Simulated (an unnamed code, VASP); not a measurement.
## N: VASP and the unnamed code over several settings

```
N
1.0
     4.08406    0.00000    0.00000
     0.00000    4.08406    0.00000
     0.00000    0.00000    5.34591
N
4
Direct
  0.40428 0.59572 0.50000
  0.09572 0.09572 0.00000
  0.59572 0.40428 0.50000
  0.90428 0.90428 0.00000
```

Single points on this cell with VASP 6.6.1 and the unnamed code. Each row is one pair of runs. Alike in all rows: spin: off; k mesh: 4 × 4 × 3; smearing: fermi-dirac, width 0.05 eV.

```csv
level,"VASP's potentials, cutoff","unnamed code's potentials, cutoff","gap on the k mesh at the Fermi level (eV), VASP","gap on the k mesh at the Fermi level (eV), the unnamed code","least direct gap on the mesh (eV), VASP","least direct gap on the mesh (eV), the unnamed code","rms of the force components (eV/Å), VASP","rms of the force components (eV/Å), the unnamed code"
r2SCAN-based global hybrid,"VASP PAW PBE potentials, release 64 (N_h), 1080 eV","unnamed-code PAW, 500 eV",9.33,9.31,9.53,9.52,1.588,1.609
PBE-based screened hybrid,"VASP PAW PBE potentials, release 64 (N), 520 eV","unnamed-code PAW, 420 eV",9.19,9.25,9.40,9.46,0.351,1.496
PBE-based screened hybrid,"VASP PAW PBE potentials, release 64 (N_h), 1000 eV","unnamed-code PAW, 420 eV",8.62,8.62,8.82,8.82,1.368,1.426
```

Gap on the k mesh at the fermi level (eV): the two programs differ by at most 0.062; least direct gap on the mesh (eV): the two programs differ by at most 0.063; rms of the force components (eV/Å): the two programs differ by at most 1.1451.

Noted on VASP's runs: the standard files for N, O and F lose accuracy on very short bonds. Noted on the unnamed code's runs: odd divisions of the mesh miss points on the zone boundary, where band edges often lie, so the gap on the mesh can be too wide.

Wall times: unnamed code (3 runs), 11 to 24 s each on 2 threads. They ran on various AMD EPYC and Intel Xeon processors. The times give a sense of scale, and aren't a controlled comparison. The hosts were shared with other jobs. The unnamed code was a development build.
